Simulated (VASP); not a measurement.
BaO:

```
Ba O
1.0
     0.00000    2.76821    2.76821
     2.76821    0.00000    2.76821
     2.76821    2.76821    0.00000
Ba O
1 1
Direct
  0.00000 0.00000 0.00000
  0.50000 0.50000 0.50000
```

Base run:

```yaml
Program: VASP 6.6.1
Functional: LDA
Potentials_or_basis: VASP PAW LDA potentials, release 64 (Ba_sv, O)
Cutoff: 600 eV
k_mesh: 8 × 8 × 8
Occupations: fermi-dirac, width 0.05 eV
Spin: no spin polarisation
```

Its results: band gap on the k mesh 1.82 eV; pressure -2.5 GPa.

The run is repeated on the same cell with these changes: functional from LDA to r2SCAN; potentials or basis from VASP PAW LDA potentials, release 64 (Ba_sv, O) to VASP PAW PBE potentials, release 64 (Ba_sv, O); cutoff from 600 eV to 660 eV. What comes out?

Band gap on the k mesh 2.30 eV; pressure 1.9 GPa.

Caveats: spin-orbit coupling is left out, which moves the levels of the heavy elements; the PAW data sets were made with another functional, which shifts forces and pressure a little (at least some runs).

A k mesh can miss the band edges.

Wall-clock times with 2 atoms in the input: LDA single point, 7.6 s; r2SCAN single point, 54 s. They ran on one MPI rank of Intel Xeon 6975P-C (Granite Rapids). Launch command: `mpirun -np 1 vasp_std > vasp.out`. Each time covers all that its run computed. The hosts were shared with other jobs.
